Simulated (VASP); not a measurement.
# SiC (F-43m) in VASP: a series of runs, part 2 of 2

VASP 6.6.1. The steps go on from the part before.

## 3. Single point, PBE

INCAR reads:

```
PREC = Accurate ; ENCUT = 600
EDIFF = 1E-6 ; ISMEAR = 0
SIGMA = 0.02 ; LREAL = False
LASPH = True ; NELM = 120
ALGO = Normal ; ISIF = 2
LWAVE = False ; LCHARG = False
GGA = PE ; NBANDS = 11
GGA_COMPAT = False
```

KPOINTS reads:

```
regular mesh
0
Gamma
  10 10 10
```

POSCAR reads:

```
SiC
1.0
    0.0000000000      2.1898716730      2.1898716730
    2.1898716730      0.0000000000      2.1898716730
    2.1898716730      2.1898716730      0.0000000000
Si C
1 1
Direct
    0.7500000000      0.7500000000      0.7500000000
    0.0000000000      0.0000000000      0.0000000000
```

Potentials or basis: VASP PAW PBE potentials, release 64 (Si, C).

Run with:

```sh
$ cat potpaw_PBE.64/Si/POTCAR potpaw_PBE.64/C/POTCAR > POTCAR
$ mpirun -np 1 vasp_std > vasp.out
```

OUTCAR:

```text
PREC = Accurate
   ENCUT = 600
   EDIFF = 1E-6
   ISMEAR = 0
   LREAL = False
   LASPH = True
   NELM = 120
   ISIF = 2
   GGA = PE

 ion  position               nearest neighbor table
   1  0.750  0.750  0.750-   2 1.90   2 1.90   2 1.90   2 1.90
   2  0.000  0.000  0.000-   1 1.90   1 1.90   1 1.90   1 1.90

  LATTYP: Found a face centered cubic cell.
 ALAT       =     4.3797433460

  Lattice vectors:

 A1 = (   0.0000000000,   2.1898716730,   2.1898716730)
 A2 = (   2.1898716730,   0.0000000000,   2.1898716730)
 A3 = (   2.1898716730,   2.1898716730,   0.0000000000)

Analysis of symmetry for initial positions (statically):
=====================================================================
 Subroutine PRICEL returns:
 Original cell was already a primitive cell.

 Routine SETGRP: Setting up the symmetry group for a
 face centered cubic supercell.

 Subroutine GETGRP returns: Found 24 space group operations
 (whereof 24 operations were pure point group operations)
 out of a pool of 48 trial point group operations.

The static configuration has the point symmetry T_d .

Analysis of symmetry for dynamics (positions and initial velocities):
=====================================================================
 Subroutine PRICEL returns:
 Original cell was already a primitive cell.

 Routine SETGRP: Setting up the symmetry group for a
 face centered cubic supercell.

 Subroutine GETGRP returns: Found 24 space group operations
 (whereof 24 operations were pure point group operations)
 out of a pool of 48 trial point group operations.

The dynamic configuration has the point symmetry T_d .

 Subroutine INISYM returns: Found 24 space group operations
 (whereof 24 operations are pure point group operations),
 and found     1 'primitive' translations

----------------------------------------------------------------------------------------

                                     Primitive cell

  volume of cell :      21.0032

  direct lattice vectors                    reciprocal lattice vectors
     0.000000000  2.189871673  2.189871673    -0.228323881  0.228323881  0.228323881
     2.189871673  0.000000000  2.189871673     0.228323881 -0.228323881  0.228323881
     2.189871673  2.189871673  0.000000000     0.228323881  0.228323881 -0.228323881

  length of vectors
     3.096946220  3.096946220  3.096946220     0.395468563  0.395468563  0.395468563

  position of ions in fractional coordinates (direct lattice)
     0.750000000  0.750000000  0.750000000
     0.000000000  0.000000000  0.000000000

  ion indices of the primitive-cell ions
   primitive index   ion index
                 1           1
                 2           2

----------------------------------------------------------------------------------------

 KPOINTS: regular mesh

Automatic generation of k-mesh.
 Grid dimensions read from file:
 generate k-points for:   10   10   10

 Generating k-lattice:

  Cartesian coordinates                     Fractional coordinates (reciprocal lattice)
    -0.022832388  0.022832388  0.022832388     0.100000000  0.000000000  0.000000000
     0.022832388 -0.022832388  0.022832388     0.000000000  0.100000000  0.000000000
     0.022832388  0.022832388 -0.022832388     0.000000000  0.000000000  0.100000000

  Length of vectors
     0.039546856  0.039546856  0.039546856

  Shift w.r.t. Gamma in fractional coordinates (k-lattice)
     0.000000000  0.000000000  0.000000000

 Subroutine IBZKPT returns following result:
 ===========================================

 Found     47 irreducible k-points:

 Following reciprocal coordinates:
            Coordinates               Weight
  0.000000  0.000000  0.000000      1.000000
  0.100000  0.000000  0.000000      8.000000
  0.200000  0.000000  0.000000      8.000000
  0.300000  0.000000  0.000000      8.000000
  0.400000  0.000000  0.000000      8.000000
  0.500000  0.000000  0.000000      4.000000
[... 16 lines left out ...]
  0.300000  0.300000  0.000000      6.000000
  0.400000  0.300000  0.000000     24.000000
 [... further k-points ...]
   k-points           NKPTS =     47   k-points in BZ     NKDIM =     47   number of bands    NBANDS=     11
   number of dos      NEDOS =    301   number of ions     NIONS =      2
   total plane-waves  NPLWV =  21952
   dimension x,y,z NGX =    28 NGY =   28 NGZ =   28
   dimension x,y,z NGXF=    56 NGYF=   56 NGZF=   56
   ions per type =               1   1
   NGX,Y,Z   is equivalent  to a cutoff of  15.03, 15.03, 15.03 a.u.
   NGXF,Y,Z  is equivalent  to a cutoff of  30.06, 30.06, 30.06 a.u.
 SYSTEM =  unknown system
   PREC   = accura    normal or accurate (medium, high low for compatibility)
   ISTART =      0    job   : 0-new  1-cont  2-samecut
   ICHARG =      2    charge: 1-file 2-atom 10-const
   ISPIN  =      1    spin polarized calculation?
   LNONCOLLINEAR =      F non collinear calculations
   LSORBIT =      F    spin-orbit coupling
   LASPH  =      T    aspherical Exc in radial PAW
   ENCUT  =  600.0 eV  44.10 Ry    6.64 a.u.   6.19  6.19  6.19*2*pi/ulx,y,z
   NELM   =    120;   NELMIN=  2; NELMDL= -5     # of ELM steps
   EDIFF  = 0.1E-05   stopping-criterion for ELM
   LREAL  =      F    real-space projection
[... 7 lines left out ...]
   TEBEG  =    0.0;   TEEND  =   0.0 temperature during run
   PSTRESS=    0.0 pullay stress
   NELECT =       8.0000    total number of electrons
   NUPDOWN=      -1.0000    fix difference up-down
   EMIN   =  10.00;   EMAX   =-10.00  energy-range for DOS
   EFERMI =   0.00;   METHOD = LEGACY
   ISMEAR =     0;   SIGMA  =   0.02  broadening in eV -4-tet -1-fermi 0-gaus
   EFERMI_NEDOS =   21; number of points for ismear=-14 and -15
   IALGO  =     38    algorithm
   IMIX   =      4    mixing-type and parameters
     AMIX     =   0.40;   BMIX     =  1.00
     AMIX_MAG =   1.60;   BMIX_MAG =  1.00
  volume/ion in A,a.u.               =      10.50        70.87
  Fermi-wavevector in a.u.,A,eV,Ry     =   1.186705  2.242548 19.160665  1.408269
  Thomas-Fermi vector in A             =   2.322872
   LORBIT       =      0    0 simple, 1 ext, 2 COOP (PROOUT), +10 PAW based schemes
   GGA     = PE    functional components
   LHFCALC =     F    Hartree Fock is set to
   AEXX    =    0.0000 exact exchange contribution
   IVDW    =     0    specifies the selected vdW correction
   LEPSILON=     F    determine dielectric tensor
   LRPA    =     F    only Hartree local field effects (RPA)
 non-spin polarized calculation
 Gauss-broadening in eV      SIGMA  =   0.02
  energy-cutoff  :      600.00
  volume of cell :       21.00
 maximum number of plane-waves:       725
 NGX is ok and might be reduce to    28

 number of electron       8.0000000 magnetization

 Free energy of the ion-electron system (eV)
  ---------------------------------------------------
  ext. energy  EPLUGINS =         0.00000000
  ---------------------------------------------------
  free energy    TOTEN  =       -15.06218781 eV

  energy without entropy =      -15.06218781  energy(sigma->0) =      -15.06218781

 E-fermi :   8.0595     XC(G=0): -11.2911

 val. band max:        7.9395682849   @ k =   0.0000   0.0000   0.0000
 cond. band min:       9.3106125374   @ k =   0.5000   0.5000   0.0000
 fundamental gap:      1.3710442525
 Fermi energy:         8.0594905414

 k-point     1 :       0.0000    0.0000    0.0000
  band No.  band energies     occupation
      1      -7.3468      2.00000
      2       7.9396      2.00000
      3       7.9396      2.00000
      4       7.9396      2.00000
      5      13.9982      0.00000
      6      15.1446      0.00000
      7      15.1446      0.00000
      8      15.1446      0.00000
      9      22.3600      0.00000
     10      22.3600      0.00000
     11      24.1899      0.00000
[... 309 lines left out ...]
 k-point    24 :       0.4000    0.3000    0.0000
  band No.  band energies     occupation
      1      -4.2453      2.00000
      2       2.3763      2.00000
      3       4.8185      2.00000
      4       5.3386      2.00000
      5      10.7984      0.00000
      6      13.5027      0.00000
      7      19.4019      0.00000
      8      19.7306      0.00000
      9      21.5328      0.00000
     10      25.8800      0.00000
     11      28.9669      0.00000

 [... further k-points ...]

------------------------ aborting loop because EDIFF is reached ----------------------------------------

  FORCE on cell =-STRESS in cart. coord.  units (eV):
  Direction    XX          YY          ZZ          XY          YZ          ZX
  --------------------------------------------------------------------------------------
  -------------------------------------------------------------------------------------
  Total       -0.0242754     -0.0242754     -0.0242754     -0.0000000      0.0000000     -0.0000000
  in kB       -1.8517867     -1.8517867     -1.8517867     -0.0000000      0.0000000     -0.0000000
  external PRESSURE =      -1.8517867 kB  Pullay stress =       0.0000000 kB

 VOLUME and BASIS-vectors are now :
 -----------------------------------------------------------------------------
  energy-cutoff  :      600.00
  volume of cell :       21.00
      direct lattice vectors                 reciprocal lattice vectors
     0.000000000  2.189871673  2.189871673    -0.228323881  0.228323881  0.228323881
     2.189871673  0.000000000  2.189871673     0.228323881 -0.228323881  0.228323881
     2.189871673  2.189871673  0.000000000     0.228323881  0.228323881 -0.228323881

 POSITION                                       TOTAL-FORCE (eV/Angst)
 -----------------------------------------------------------------------------------
      3.28481      3.28481      3.28481        -0.000000      0.000000     -0.000000
      0.00000      0.00000      0.00000         0.000000     -0.000000      0.000000
 -----------------------------------------------------------------------------------
    total drift:                               -0.000000     -0.000000     -0.000000

  FREE ENERGIE OF THE ION-ELECTRON SYSTEM (eV)
  ---------------------------------------------------
  free  energy   TOTEN  =       -15.0621878111 eV

  energy  without entropy=      -15.0621878111  energy(sigma->0) =      -15.06218781
```

stdout:

```text
POSCAR found type information on POSCAR SiC
 POSCAR found :  2 types and       2 ions
 scaLAPACK will be used
 LDA part: xc-table for (Slater+PW92), standard interpolation
 POSCAR, INCAR and KPOINTS ok, starting setup
 FFT: planning ... GRIDC
 FFT: planning ... GRID_SOFT
 FFT: planning ... GRID
 WAVECAR not read
 entering main loop
```

It took 8.7 s on 1 thread of Intel Xeon 8481C, shared host; peak memory 0.16 GiB.

Results:

- Free energy: -15.0622 eV
- Pressure: -0.2 GPa
- Band gap on the k mesh: 1.37 eV (least direct gap 4.53 eV)

A k mesh can miss the band edges.
